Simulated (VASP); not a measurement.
# Mg2SO (P6/mmm) in VASP: a series of runs

Runs on Mg2SO. Level: PBE. Tasks: relaxation of cell and atoms, single point.

Program: VASP 6.6.1. These are calculated values, not measurements. Logs are shortened: lines on timing, memory, paths and dates and some standing lists are left out, and cuts for length are marked.

### Step 1. The cell of the first run

It takes space group P6/mmm (No. 191, hexagonal). The conventional cell has a = 4.489 Å, b = 4.489 Å, c = 4.337 Å, α = 90.00°, β = 90.00°, γ = 120.00°. Mg (site symmetry -6m2) has 3 O at 2.59 Å and 3 Mg at 2.59 Å and 6 S at 3.38 Å within 3.4 Å. Within 2.9 Å of S (site symmetry 6/mmm) lie 2 O at 2.17 Å. O (site symmetry 6/mmm) has 2 S at 2.17 Å and 6 Mg at 2.59 Å within 2.9 Å.

The cell was generated, and may not be a known phase.

### Step 2. Relaxation of cell and atoms, PBE

INCAR

```
SYSTEM = Mg2SO
PREC = Accurate ; ENCUT = 600
EDIFF = 1E-6 ; ISMEAR = 0
SIGMA = 0.1 ; LREAL = .False.
LASPH = .True. ; NELM = 80
ALGO = Normal ; ISIF = 3
LWAVE = .False. ; LCHARG = .False.
GGA = PE ; IBRION = 2
NSW = 100 ; EDIFFG = -0.01
```

KPOINTS

```
regular mesh
0
Gamma
  12 12 10
  0 0 0
```

POSCAR

```
Mg2SO
1.0
    4.4893335565      0.0000000000      0.0000000000
   -2.2446667782      3.8878769060      0.0000000000
    0.0000000000      0.0000000000      4.3365082785
Mg S O
2 1 1
Direct
    0.3333333333      0.6666666667      0.0000000000
    0.6666666667      0.3333333333      0.0000000000
    0.0000000000      0.0000000000      0.5000000000
    0.0000000000      0.0000000000      0.0000000000
```

Potentials or basis: VASP PAW PBE potentials, release 64 (Mg, S, O).

On the command line:

```
$ cat potpaw_PBE.64/Mg/POTCAR potpaw_PBE.64/S/POTCAR potpaw_PBE.64/O/POTCAR > POTCAR
$ mpirun -np 1 vasp_std > vasp.out
```

OUTCAR:

```text
SYSTEM = Mg2SO
   PREC = Accurate
   ENCUT = 600
   EDIFF = 1E-6
   ISMEAR = 0
   LREAL = .False.
   LASPH = .True.
   NELM = 80
   ISIF = 3
   GGA = PE
   IBRION = 2
   NSW = 100
   EDIFFG = -0.01

 ion  position               nearest neighbor table
   1  0.333  0.667  0.000-   4 2.59   2 2.59   2 2.59   4 2.59   4 2.59   2 2.59
   2  0.667  0.333  0.000-   4 2.59   1 2.59   1 2.59   4 2.59   4 2.59   1 2.59
   3  0.000  0.000  0.500-   4 2.17   4 2.17
   4  0.000  0.000  0.000-   3 2.17   3 2.17   1 2.59   2 2.59   1 2.59   2 2.59   2 2.59   1 2.59

  LATTYP: Found a hexagonal cell.
 ALAT       =     4.4893335565
 C/A-ratio  =     0.9659581370

  Lattice vectors:

 A1 = (   4.4893335565,   0.0000000000,   0.0000000000)
 A2 = (  -2.2446667782,   3.8878769060,   0.0000000000)
 A3 = (   0.0000000000,   0.0000000000,   4.3365082785)

Analysis of symmetry for initial positions (statically):
=====================================================================
 Subroutine PRICEL returns:
 Original cell was already a primitive cell.

 Routine SETGRP: Setting up the symmetry group for a
 hexagonal supercell.

 Subroutine GETGRP returns: Found 24 space group operations
 (whereof 24 operations were pure point group operations)
 out of a pool of 24 trial point group operations.

The static configuration has the point symmetry D_6h.

Analysis of symmetry for dynamics (positions and initial velocities):
=====================================================================
 Subroutine PRICEL returns:
 Original cell was already a primitive cell.

 Routine SETGRP: Setting up the symmetry group for a
 hexagonal supercell.

 Subroutine GETGRP returns: Found 24 space group operations
 (whereof 24 operations were pure point group operations)
 out of a pool of 24 trial point group operations.

The dynamic configuration has the point symmetry D_6h.

 Subroutine INISYM returns: Found 24 space group operations
 (whereof 24 operations are pure point group operations),
 and found     1 'primitive' translations

----------------------------------------------------------------------------------------

                                     Primitive cell

  volume of cell :      75.6893

  direct lattice vectors                    reciprocal lattice vectors
     4.489333557  0.000000000  0.000000000     0.222750212  0.128604895  0.000000000
    -2.244666778  3.887876906  0.000000000     0.000000000  0.257209789  0.000000000
     0.000000000  0.000000000  4.336508279     0.000000000  0.000000000  0.230600275

  length of vectors
     4.489333557  4.489333556  4.336508279     0.257209789  0.257209789  0.230600275

  position of ions in fractional coordinates (direct lattice)
     0.333333333  0.666666667  0.000000000
     0.666666667  0.333333333  0.000000000
     0.000000000  0.000000000  0.500000000
     0.000000000  0.000000000  0.000000000

  ion indices of the primitive-cell ions
   primitive index   ion index
                 1           1
                 2           2
                 3           3
                 4           4

----------------------------------------------------------------------------------------

 KPOINTS: regular mesh

Automatic generation of k-mesh.
 Grid dimensions read from file:
 generate k-points for:   12   12   10

 Generating k-lattice:

  Cartesian coordinates                     Fractional coordinates (reciprocal lattice)
     0.018562518  0.010717075  0.000000000     0.083333333  0.000000000  0.000000000
     0.000000000  0.021434149  0.000000000     0.000000000  0.083333333  0.000000000
     0.000000000  0.000000000  0.023060027     0.000000000  0.000000000  0.100000000

  Length of vectors
     0.021434149  0.021434149  0.023060027

  Shift w.r.t. Gamma in fractional coordinates (k-lattice)
     0.000000000  0.000000000  0.000000000

 Subroutine IBZKPT returns following result:
 ===========================================

 Found    114 irreducible k-points:

 Following reciprocal coordinates:
            Coordinates               Weight
  0.000000  0.000000  0.000000      1.000000
  0.083333  0.000000  0.000000      6.000000
  0.166667 -0.000000  0.000000      6.000000
  0.250000  0.000000  0.000000      6.000000
  0.333333  0.000000  0.000000      6.000000
  0.416667  0.000000  0.000000      6.000000
[... 16 lines left out ...]
  0.250000  0.000000  0.100000     12.000000
  0.333333  0.000000  0.100000     12.000000
 [... further k-points ...]
   k-points           NKPTS =    114   k-points in BZ     NKDIM =    114   number of bands    NBANDS=     12
   number of dos      NEDOS =    301   number of ions     NIONS =      4
   total plane-waves  NPLWV =  46656
   dimension x,y,z NGX =    36 NGY =   36 NGZ =   36
   dimension x,y,z NGXF=    72 NGYF=   72 NGZF=   72
   ions per type =               2   1   1
   NGX,Y,Z   is equivalent  to a cutoff of  13.33, 13.33, 13.80 a.u.
   NGXF,Y,Z  is equivalent  to a cutoff of  26.66, 26.66, 27.60 a.u.
 SYSTEM =  Mg2SO
   PREC   = accura    normal or accurate (medium, high low for compatibility)
   ISTART =      0    job   : 0-new  1-cont  2-samecut
   ICHARG =      2    charge: 1-file 2-atom 10-const
   ISPIN  =      1    spin polarized calculation?
   LNONCOLLINEAR =      F non collinear calculations
   LSORBIT =      F    spin-orbit coupling
   LASPH  =      T    aspherical Exc in radial PAW
   ENCUT  =  600.0 eV  44.10 Ry    6.64 a.u.   8.97  8.97  8.66*2*pi/ulx,y,z
   NELM   =     80;   NELMIN=  2; NELMDL= -5     # of ELM steps
   EDIFF  = 0.1E-05   stopping-criterion for ELM
   LREAL  =      F    real-space projection
   EDIFFG = -.1E-01   stopping-criterion for IOM
   NSW    =    100    number of steps for IOM
   IBRION =      2    ionic relax: 0-MD 1-quasi-New 2-CG
   NFREE  =      1    steps in history (QN), initial steepest desc. (CG)
   ISIF   =      3    stress and relaxation
   ISYM   =      2    0-nonsym 1-usesym 2-fastsym
   POTIM  = 0.5000    time-step for ionic-motion
   TEBEG  =    0.0;   TEEND  =   0.0 temperature during run
   PSTRESS=    0.0 pullay stress
   NELECT =      16.0000    total number of electrons
   NUPDOWN=      -1.0000    fix difference up-down
   EMIN   =  10.00;   EMAX   =-10.00  energy-range for DOS
   EFERMI =   0.00;   METHOD = LEGACY
   ISMEAR =     0;   SIGMA  =   0.10  broadening in eV -4-tet -1-fermi 0-gaus
   EFERMI_NEDOS =   21; number of points for ismear=-14 and -15
   IALGO  =     38    algorithm
   IMIX   =      4    mixing-type and parameters
     AMIX     =   0.40;   BMIX     =  1.00
     AMIX_MAG =   1.60;   BMIX_MAG =  1.00
  volume/ion in A,a.u.               =      18.92       127.69
  Fermi-wavevector in a.u.,A,eV,Ry     =   0.975222  1.842902 12.939918  0.951057
  Thomas-Fermi vector in A             =   2.105744
   LORBIT       =      0    0 simple, 1 ext, 2 COOP (PROOUT), +10 PAW based schemes
   GGA     = PE    functional components
   LHFCALC =     F    Hartree Fock is set to
   AEXX    =    0.0000 exact exchange contribution
   IVDW    =     0    specifies the selected vdW correction
   LEPSILON=     F    determine dielectric tensor
   LRPA    =     F    only Hartree local field effects (RPA)
 conjugate gradient relaxation of ions
 non-spin polarized calculation
 Gauss-broadening in eV      SIGMA  =   0.10
  energy-cutoff  :      600.00
  volume of cell :       75.69
 maximum number of plane-waves:      2544
 NGX is ok and might be reduce to    36

--------------------------------------- Ionic step        1  -------------------------------------------

 number of electron      16.0000002 magnetization

 Free energy of the ion-electron system (eV)
  ---------------------------------------------------
  ext. energy  EPLUGINS =         0.00000000
  ---------------------------------------------------
  free energy    TOTEN  =       -11.87287446 eV

  energy without entropy =      -11.86794122  energy(sigma->0) =      -11.87040784

------------------------ aborting loop because EDIFF is reached ----------------------------------------

  FORCE on cell =-STRESS in cart. coord.  units (eV):
  Direction    XX          YY          ZZ          XY          YZ          ZX
  --------------------------------------------------------------------------------------
  -------------------------------------------------------------------------------------
  Total       -0.1169248     -0.1169248      0.1494173     -0.0000000      0.0000000      0.0000000
  in kB       -2.4750432     -2.4750432      3.1628371     -0.0000000      0.0000000      0.0000000
  external PRESSURE =      -0.5957498 kB  Pullay stress =       0.0000000 kB
[... 99 lines left out ...]
  energy  without entropy=      -11.8691341850  energy(sigma->0) =      -11.87139231

--------------------------------------- Ionic step        4  -------------------------------------------

 number of electron      16.0000000 magnetization

 Free energy of the ion-electron system (eV)
  ---------------------------------------------------
  ext. energy  EPLUGINS =         0.00000000
  ---------------------------------------------------
  free energy    TOTEN  =       -11.87369526 eV

  energy without entropy =      -11.86922207  energy(sigma->0) =      -11.87145866

 E-fermi :   3.6540     XC(G=0):  -8.9170

 val. band max:        3.6352119005   @ k =   0.2500   0.0833   0.5000
 cond. band min:       3.6689945103   @ k =   0.3333   0.0000   0.5000
 fundamental gap:      0.0337826098
 Fermi energy:         3.6539859797

 k-point     1 :       0.0000    0.0000    0.0000
  band No.  band energies     occupation
      1     -15.6076      2.00000
      2      -8.2073      2.00000
      3      -3.5126      2.00000
      4      -1.5333      2.00000
      5      -1.5333      2.00000
      6      -0.0576      2.00000
      7       2.5104      2.00000
      8       2.5104      2.00000
      9       5.4047      0.00000
     10       5.4047      0.00000
     11       5.7897      0.00000
     12       8.4131      0.00000
[... 331 lines left out ...]
 k-point    24 :       0.3333    0.0000    0.1000
  band No.  band energies     occupation
      1     -15.5484      2.00000
      2      -8.2469      2.00000
      3      -3.1478      2.00000
      4      -2.8346      2.00000
      5      -1.7177      2.00000
      6       1.3791      2.00000
      7       2.1971      2.00000
      8       2.2391      2.00000
      9       4.2905      0.00000
     10       5.9675      0.00000
     11       6.7665      0.00000
     12       7.1653      0.00000

 [... further k-points ...]
[... 5 lines left out ...]
  --------------------------------------------------------------------------------------
  -------------------------------------------------------------------------------------
  Total        0.0018700      0.0018700      0.0008561      0.0000000     -0.0000000      0.0000000
  in kB        0.0396152      0.0396152      0.0181356      0.0000000     -0.0000000      0.0000000
  external PRESSURE =       0.0324553 kB  Pullay stress =       0.0000000 kB
[... 19 lines left out ...]
  FREE ENERGIE OF THE ION-ELECTRON SYSTEM (eV)
  ---------------------------------------------------
  free  energy   TOTEN  =       -11.8736952592 eV

  energy  without entropy=      -11.8692220675  energy(sigma->0) =      -11.87145866

 reached required accuracy - stopping structural energy minimisation
```

It took 3.9 min on 1 thread of Intel Xeon Platinum 8375C at 2.90GHz (Ice Lake), shared host; peak memory 0.32 GiB.

Results:

```yaml
Free_energy: -11.8737 eV
Relaxed_volume: 18.91 Å³/atom
Relaxed_cell: a = 4.475 Å, b = 4.475 Å, c = 4.362 Å, α = 90.00°, β = 90.00°, γ = 120.00°
Space_group_after_relaxing_to_0.1_Å: P6/mmm (No. 191)
Energy_gained_by_relaxing: 0.2 meV/atom
Ionic_steps: 4
Pressure_after_relaxing: 0.0 GPa
Band_gap_on_the_k_mesh: zero (bands 8 and 9 overlap by 0.96 eV)
```

The path:
```
step  energy change (eV)  largest force (eV/Å)  pressure (GPa)  volume (Å³)
   1              0.0000                0.0000           -0.06        75.69
   2             -0.0005                0.0000            0.00        75.61
   3             -0.0008                0.0000            0.09        75.49
   4             -0.0008                0.0000            0.00        75.63
```

Final structure:
```
Mg S O
1.0
     4.47472    0.00000    0.00000
    -2.23736    3.87522    0.00000
     0.00000    0.00000    4.36151
Mg S O
2 1 1
Direct
  0.33333 0.66667 0.00000
  0.66667 0.33333 0.00000
  0.00000 0.00000 0.50000
  0.00000 0.00000 0.00000
```

(Part 1 of 2 ends here.)

The gap in the log of VASP goes by the Fermi energy; the results here count the filled bands.